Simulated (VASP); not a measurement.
Here is a VASP 6.6.1 calculation.

Contents of INCAR:

```
PREC = Accurate
ENCUT = 600
EDIFF = 1E-6
ISMEAR = 0
SIGMA = 0.01
LREAL = False
LASPH = True
NELM = 200
ALGO = Normal
ISIF = 2
LWAVE = False
LCHARG = True
MAGMOM = 0 0 0 0 0 0
LORBIT = 11
LSORBIT = True
GGA_COMPAT = False
LORBMOM = True
GGA = PS
LVHAR = True
NBANDS = 20
```

Contents of KPOINTS:

```
Automatic mesh
0
Gamma
  6 6 6
```

Contents of POSCAR:

```
MgSe
1.0
    0.0000000000      2.9388459886      2.9388459886
    2.9388459886      0.0000000000      2.9388459886
    2.9388459886      2.9388459886      0.0000000000
Mg Se
1 1
Direct
    0.0000000000      0.0000000000      0.0000000000
    0.2500000000      0.2500000000      0.2500000000
```

Potentials or basis: VASP PAW PBE potentials, release 64 (Mg, Se).

The run is started by

```bash
$ cat potpaw_PBE.64/Mg/POTCAR potpaw_PBE.64/Se/POTCAR > POTCAR
$ mpirun -np 1 vasp_ncl > vasp.out
```

Question: Predict the net moment.

Answer: 0.00 μB per cell.

Question: Estimate the pressure.

Answer: 1.6 GPa.

Moments on the atoms (μB; x, y, z):
```
Mg  0.00 0.00 0.00
Se  0.00 0.00 0.00
```

Caveat: the PAW data sets were made with another functional, which shifts forces and pressure a little.

Time and hardware: the PBEsol single point with spin-orbit coupling behind this (2 atoms in its input) needed 1.7 min of wall time on one MPI rank of AMD EPYC 7R43 (Zen 3). The host was shared, so the time is rough.
